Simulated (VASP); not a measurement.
Set up this calculation in VASP 6.6.1, as the native input.

```yaml
Task: single point
Functional: PBE
Potentials_or_basis: VASP PAW PBE potentials, release 64 (B)
Cutoff: 500 eV
k_mesh: 16 × 9 × 7
Occupations: fermi-dirac, width 0.05 eV
Spin: no spin polarisation
Dipole_correction: no
Further_INCAR_settings: ALGO = Normal; EDIFF = 1e-06; NBANDS = 10
```

The structure of B lies in POSCAR:

```
B
1.0
    1.6136565842      0.0000000000      0.0000000000
    0.0000000000      2.8469135144      0.0000000000
    0.0000000000      0.0000000000      3.8881280675
B
2
Direct
    0.0000000000      0.5000000000      0.6092600000
    0.5000000000      0.0000000000      0.3907400000
```

These files were run (other wordings do the same):

INCAR

```
SYSTEM = B
PREC = Accurate
ENCUT = 500
EDIFF = 1E-6
ISMEAR = -1
SIGMA = 0.05
LREAL = .FALSE.
LASPH = .TRUE.
NELM = 120
ALGO = Normal
ISIF = 2
LWAVE = .FALSE.
LCHARG = .FALSE.
GGA = PE
NBANDS = 10
GGA_COMPAT = .FALSE.
```

KPOINTS

```
Automatic mesh
0
G
  16 9 7
  0 0 0
```

Potentials or basis: VASP PAW PBE potentials, release 64 (B).

Command:

```sh
$ cat potpaw_PBE.64/B/POTCAR > POTCAR
$ mpirun -np 1 vasp_std > vasp.out
```

Results of the run:

```
Pressure               : 3.9 GPa
Largest force          : 0.084 eV/Å
Band gap on the k mesh : zero (bands 3 and 4 overlap by 10.48 eV)
```

Caveat: the stress differs along the axes, from 0 to 6 GPa; this functional lacks dispersion, which binds layers or chains, so the pressure and a relaxed spacing across them are unreliable.

It took 20 s on 1 thread of Intel(R) Xeon(R) Processor (Emerald Rapids), on a shared host, peak memory 0.13 GiB.
